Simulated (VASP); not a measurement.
# Be3Te2S (I4/mmm) in VASP: a series of runs

Runs on Be3Te2S. Level: PBE. Tasks: single point, relaxation of cell and atoms.

All numbers are computed with VASP 6.6.1; they aren't measurements. Logs are shortened: lines on timing, memory, paths and dates and some standing lists are left out, and cuts for length are marked.

## Step 1: The cell of the first run

It takes space group I4/mmm (No. 139, tetragonal). Conventional cell: a = 3.526 Å, b = 3.526 Å, c = 18.124 Å, α = 90.00°, β = 90.00°, γ = 90.00°. Within 2.8 Å of Be (site symmetry 4mm) lie 1 S at 2.10 Å and 4 Te at 2.57 Å. Within 3.3 Å of Be (site symmetry 4/mmm) lie 4 S at 2.49 Å and 2 Te at 2.74 Å and 8 Be at 3.26 Å. Te (site symmetry 4mm) has 5 Be at 2.57 to 2.74 Å and 4 Te at 3.53 Å and 4 S at 3.71 Å within 3.8 Å. Within 2.8 Å of S (site symmetry 4/mmm) lie 6 Be at 2.10 to 2.49 Å.

The cell was generated, and may not be a known phase.

## Step 2: Single point, PBE

File INCAR:

```
SYSTEM = Be3Te2S
PREC     = Accurate       ! precision mode
ENCUT    = 600            ! plane-wave cutoff, eV
EDIFF    = 1E-6           ! SCF threshold, eV
ISMEAR   = 0              ! smearing method
SIGMA    = 0.15           ! smearing width, eV
LREAL    = .FALSE.        ! projectors in reciprocal space
LASPH    = .TRUE.         ! aspherical terms in the spheres
NELM     = 120            ! most SCF steps
ALGO     = Normal         ! electronic algorithm
ISIF     = 2              ! what is computed and relaxed
LWAVE    = .FALSE.        ! write WAVECAR
LCHARG   = .FALSE.        ! write CHGCAR
GGA      = PE             ! functional
NBANDS   = 21             ! bands
GGA_COMPAT= .FALSE.
```

File KPOINTS:

```
regular mesh
0
G
  5 5 5
  0 0 0
```

File POSCAR:

```
Be3Te2S
1.0
   -1.7628022883      1.7628022883      9.0618500874
    1.7628022883     -1.7628022883      9.0618500874
    1.7628022883      1.7628022883     -9.0618500874
Be Te S
3 2 1
Direct
    0.6158228504      0.6158228504      0.0000000000
    0.0000000000      0.0000000000      0.0000000000
    0.3841771496      0.3841771496      0.0000000000
    0.8486121486      0.8486121486      0.0000000000
    0.1513878514      0.1513878514      0.0000000000
    0.5000000000      0.5000000000      0.0000000000
```

Potentials or basis: VASP PAW PBE potentials, release 64 (Be, Te, S).

Launch:

```bash
> cat potpaw_PBE.64/Be/POTCAR potpaw_PBE.64/Te/POTCAR potpaw_PBE.64/S/POTCAR > POTCAR
> mpirun -np 1 vasp_std > vasp.out
```

OUTCAR:

```text
SYSTEM = Be3Te2S
   PREC = Accurate
   ENCUT = 600
   EDIFF = 1E-6
   ISMEAR = 0
   LREAL = .FALSE.
   LASPH = .TRUE.
   NELM = 120
   ISIF = 2
   GGA = PE

 ion  position               nearest neighbor table
   1  0.616  0.616  0.000-   6 2.10   5 2.57   5 2.57   5 2.57   5 2.57
   2  0.000  0.000  0.000-   6 2.49   6 2.49   6 2.49   6 2.49   5 2.74   4 2.74
   3  0.384  0.384  0.000-   6 2.10   4 2.57   4 2.57   4 2.57   4 2.57
   4  0.849  0.849  0.000-   3 2.57   3 2.57   3 2.57   3 2.57   2 2.74
   5  0.151  0.151  0.000-   1 2.57   1 2.57   1 2.57   1 2.57   2 2.74
   6  0.500  0.500  0.000-   1 2.10   3 2.10   2 2.49   2 2.49   2 2.49   2 2.49

  LATTYP: Found a body centered tetragonal cell.
 ALAT       =     3.5256045766
 C/A-ratio  =     5.1405935581

  Lattice vectors:

 A1 = (  -1.7628022883,   1.7628022883,   9.0618500874)
 A2 = (   1.7628022883,  -1.7628022883,   9.0618500874)
 A3 = (   1.7628022883,   1.7628022883,  -9.0618500874)

Analysis of symmetry for initial positions (statically):
=====================================================================
 Subroutine PRICEL returns:
 Original cell was already a primitive cell.

 Routine SETGRP: Setting up the symmetry group for a
 body centered tetragonal supercell.

 Subroutine GETGRP returns: Found 16 space group operations
 (whereof 16 operations were pure point group operations)
 out of a pool of 16 trial point group operations.

The static configuration has the point symmetry D_4h.

Analysis of symmetry for dynamics (positions and initial velocities):
=====================================================================
 Subroutine PRICEL returns:
 Original cell was already a primitive cell.

 Routine SETGRP: Setting up the symmetry group for a
 body centered tetragonal supercell.

 Subroutine GETGRP returns: Found 16 space group operations
 (whereof 16 operations were pure point group operations)
 out of a pool of 16 trial point group operations.

The dynamic configuration has the point symmetry D_4h.

 Subroutine INISYM returns: Found 16 space group operations
 (whereof 16 operations are pure point group operations),
 and found     1 'primitive' translations

----------------------------------------------------------------------------------------

                                     Primitive cell

  volume of cell :     112.6378

  direct lattice vectors                    reciprocal lattice vectors
    -1.762802288  1.762802288  9.061850087     0.000000000  0.283639296  0.055176371
     1.762802288 -1.762802288  9.061850087     0.283639296  0.000000000  0.055176371
     1.762802288  1.762802288 -9.061850087     0.283639296  0.283639296  0.000000000

  length of vectors
     9.398514288  9.398514288  9.398514288     0.288956194  0.288956194  0.401126539

  position of ions in fractional coordinates (direct lattice)
     0.615822850  0.615822850  0.000000000
     0.000000000  0.000000000  0.000000000
     0.384177150  0.384177150  0.000000000
     0.848612149  0.848612149  0.000000000
     0.151387851  0.151387851  0.000000000
     0.500000000  0.500000000  0.000000000

  ion indices of the primitive-cell ions
   primitive index   ion index
                 1           1
                 2           2
                 3           3
                 4           4
                 5           5
                 6           6

----------------------------------------------------------------------------------------

 KPOINTS: regular mesh

Automatic generation of k-mesh.
 Grid dimensions read from file:
 generate k-points for:    5    5    5

 Generating k-lattice:

  Cartesian coordinates                     Fractional coordinates (reciprocal lattice)
     0.000000000  0.056727859  0.011035274     0.200000000  0.000000000  0.000000000
     0.056727859  0.000000000  0.011035274     0.000000000  0.200000000  0.000000000
     0.056727859  0.056727859  0.000000000     0.000000000  0.000000000  0.200000000

  Length of vectors
     0.057791239  0.057791239  0.080225308

  Shift w.r.t. Gamma in fractional coordinates (k-lattice)
     0.000000000  0.000000000  0.000000000

 Subroutine IBZKPT returns following result:
 ===========================================

 Found     18 irreducible k-points:

 Following reciprocal coordinates:
            Coordinates               Weight
  0.000000  0.000000  0.000000      1.000000
  0.200000  0.000000 -0.000000      8.000000
  0.400000  0.000000  0.000000      8.000000
  0.200000  0.200000 -0.000000      8.000000
  0.400000  0.200000  0.000000     16.000000
 -0.400000  0.200000 -0.000000     16.000000
[... 10 lines left out ...]
 -0.400000  0.400000  0.400000      4.000000
 -0.400000 -0.400000  0.400000      2.000000
   k-points           NKPTS =     18   k-points in BZ     NKDIM =     18   number of bands    NBANDS=     21
   number of dos      NEDOS =    301   number of ions     NIONS =      6
   total plane-waves  NPLWV = 512000
   dimension x,y,z NGX =    80 NGY =   80 NGZ =   80
   dimension x,y,z NGXF=   160 NGYF=  160 NGZF=  160
   ions per type =               3   2   1
   NGX,Y,Z   is equivalent  to a cutoff of  14.15, 14.15, 14.15 a.u.
   NGXF,Y,Z  is equivalent  to a cutoff of  28.30, 28.30, 28.30 a.u.
 SYSTEM =  Be3Te2S
   PREC   = accura    normal or accurate (medium, high low for compatibility)
   ISTART =      0    job   : 0-new  1-cont  2-samecut
   ICHARG =      2    charge: 1-file 2-atom 10-const
   ISPIN  =      1    spin polarized calculation?
   LNONCOLLINEAR =      F non collinear calculations
   LSORBIT =      F    spin-orbit coupling
   LASPH  =      T    aspherical Exc in radial PAW
   ENCUT  =  600.0 eV  44.10 Ry    6.64 a.u.  18.77 18.77 18.77*2*pi/ulx,y,z
   NELM   =    120;   NELMIN=  2; NELMDL= -5     # of ELM steps
   EDIFF  = 0.1E-05   stopping-criterion for ELM
   LREAL  =      F    real-space projection
   EDIFFG = 0.1E-04   stopping-criterion for IOM
   NSW    =      0    number of steps for IOM
   IBRION =     -1    ionic relax: 0-MD 1-quasi-New 2-CG
   NFREE  =      0    steps in history (QN), initial steepest desc. (CG)
   ISIF   =      2    stress and relaxation
   ISYM   =      2    0-nonsym 1-usesym 2-fastsym
   POTIM  = 0.5000    time-step for ionic-motion
   TEBEG  =    0.0;   TEEND  =   0.0 temperature during run
   PSTRESS=    0.0 pullay stress
   NELECT =      24.0000    total number of electrons
   NUPDOWN=      -1.0000    fix difference up-down
   EMIN   =  10.00;   EMAX   =-10.00  energy-range for DOS
   EFERMI =   0.00;   METHOD = LEGACY
   ISMEAR =     0;   SIGMA  =   0.15  broadening in eV -4-tet -1-fermi 0-gaus
   EFERMI_NEDOS =   21; number of points for ismear=-14 and -15
   IALGO  =     38    algorithm
   IMIX   =      4    mixing-type and parameters
     AMIX     =   0.40;   BMIX     =  1.00
     AMIX_MAG =   1.60;   BMIX_MAG =  1.00
  volume/ion in A,a.u.               =      18.77       126.69
  Fermi-wavevector in a.u.,A,eV,Ry     =   0.977801  1.847776 13.008464  0.956095
  Thomas-Fermi vector in A             =   2.108527
   LORBIT       =      0    0 simple, 1 ext, 2 COOP (PROOUT), +10 PAW based schemes
   GGA     = PE    functional components
   LHFCALC =     F    Hartree Fock is set to
   AEXX    =    0.0000 exact exchange contribution
   IVDW    =     0    specifies the selected vdW correction
   LEPSILON=     F    determine dielectric tensor
   LRPA    =     F    only Hartree local field effects (RPA)
 non-spin polarized calculation
 Gauss-broadening in eV      SIGMA  =   0.15
  energy-cutoff  :      600.00
  volume of cell :      112.64
 maximum number of plane-waves:      3783
 NGX is ok and might be reduce to    80

 number of electron      24.0000000 magnetization

 Free energy of the ion-electron system (eV)
  ---------------------------------------------------
  ext. energy  EPLUGINS =         0.00000000
  ---------------------------------------------------
  free energy    TOTEN  =       -21.84993115 eV

  energy without entropy =      -21.82741623  energy(sigma->0) =      -21.83867369

 E-fermi :   6.4815     XC(G=0):  -9.5503

 val. band max:        6.4079860503   @ k =  -0.2000  -0.2000   0.2000
 cond. band min:       6.5219365179   @ k =   0.4000   0.4000   0.0000
 fundamental gap:      0.1139504676
 Fermi energy:         6.4815346894

 k-point     1 :       0.0000    0.0000    0.0000
  band No.  band energies     occupation
      1      -8.6032      2.00000
      2      -6.3659      2.00000
      3      -6.1089      2.00000
      4      -0.1579      2.00000
      5       2.1295      2.00000
      6       2.6085      2.00000
[... 13 lines left out ...]
     20      12.5232      0.00000
     21      12.5288      0.00000

 k-point     2 :       0.2000    0.0000   -0.0000
  band No.  band energies     occupation
      1      -8.3630      2.00000
      2      -6.0688      2.00000
      3      -5.8275      2.00000
      4      -0.0595      2.00000
      5       0.7475      2.00000
      6       2.6360      2.00000
[... 13 lines left out ...]
     20      11.8920      0.00000
     21      12.4423      0.00000

 k-point     3 :       0.4000    0.0000    0.0000
  band No.  band energies     occupation
      1      -7.8868      2.00000
      2      -5.4211      2.00000
      3      -5.3193      2.00000
      4      -0.6547      2.00000
      5      -0.4587      2.00000
      6       0.7478      2.00000
[... 13 lines left out ...]
     20      10.7297      0.00000
     21      11.5038      0.00000
[... 313 lines left out ...]
 k-point    17 :      -0.4000    0.4000    0.4000
  band No.  band energies     occupation
      1      -8.3569      2.00000
      2      -6.2329      2.00000
      3      -5.6418      2.00000
      4      -0.2530      2.00000
      5       0.9122      2.00000
      6       2.4177      2.00000
[... 13 lines left out ...]
     20      12.0045      0.00000
     21      13.0030      0.00000

 k-point    18 :      -0.4000   -0.4000    0.4000
  band No.  band energies     occupation
      1      -8.5946      2.00000
      2      -6.5676      2.00000
      3      -5.8745      2.00000
      4      -0.4811      2.00000
      5       2.6008      2.00000
      6       2.6008      2.00000
[... 13 lines left out ...]
     20      12.4271      0.00000
     21      12.9272      0.00000

------------------------ aborting loop because EDIFF is reached ----------------------------------------

  FORCE on cell =-STRESS in cart. coord.  units (eV):
  Direction    XX          YY          ZZ          XY          YZ          ZX
  --------------------------------------------------------------------------------------
  -------------------------------------------------------------------------------------
  Total       -0.0479543     -0.0479543      0.4338277      0.0000000      0.0000000      0.0000000
  in kB       -0.6821098     -0.6821098      6.1708333      0.0000000      0.0000000      0.0000000
  external PRESSURE =       1.6022046 kB  Pullay stress =       0.0000000 kB

 VOLUME and BASIS-vectors are now :
 -----------------------------------------------------------------------------
  energy-cutoff  :      600.00
  volume of cell :      112.64
      direct lattice vectors                 reciprocal lattice vectors
    -1.762802288  1.762802288  9.061850087     0.000000000  0.283639296  0.055176371
     1.762802288 -1.762802288  9.061850087     0.283639296  0.000000000  0.055176371
     1.762802288  1.762802288 -9.061850087     0.283639296  0.283639296  0.000000000

 POSITION                                       TOTAL-FORCE (eV/Angst)
 -----------------------------------------------------------------------------------
      0.00000      0.00000     11.16099         0.000000      0.000000      0.046866
      0.00000      0.00000      0.00000         0.000000      0.000000      0.000000
      0.00000      0.00000      6.96271         0.000000      0.000000     -0.046866
      0.00000      0.00000     15.37999        -0.000000     -0.000000      0.023924
      0.00000      0.00000      2.74371        -0.000000     -0.000000     -0.023924
      0.00000      0.00000      9.06185         0.000000      0.000000      0.000000
 -----------------------------------------------------------------------------------
    total drift:                                0.000000     -0.000000      0.000000

  FREE ENERGIE OF THE ION-ELECTRON SYSTEM (eV)
  ---------------------------------------------------
  free  energy   TOTEN  =       -21.8499311535 eV

  energy  without entropy=      -21.8274162332  energy(sigma->0) =      -21.83867369
```

Wall time 5.8 min (1 thread of Intel Xeon 8481C, shared host); peak memory 0.94 GiB.

What came out:

* Free energy: -21.8499 eV
* Pressure: 0.2 GPa
* Largest force: 0.047 eV/Å
* Band gap on the k mesh: zero (bands 12 and 13 overlap by 0.63 eV)

Forces in eV/Å, atoms in the order of the input:
```
Be   0.000  0.000  0.047
Be   0.000  0.000  0.000
Be   0.000  0.000 -0.047
Te   0.000  0.000  0.024
Te   0.000  0.000 -0.024
S    0.000  0.000  0.000
```

Stress tensor (GPa, compression positive):
```
-0.07  0.00  0.00
 0.00 -0.07  0.00
 0.00  0.00  0.62
```

Caveat: the k points lie up to 0.36 Å⁻¹ apart, too coarse for converged energies and pressures of a metal; semilocal functionals underestimate gaps, and a narrow one can read as zero; spin-orbit coupling is left out, which moves the levels of the heavy elements.

(Part 1 of 2 ends here.)

The gap in the log of VASP goes by the Fermi energy; the results here count the filled bands.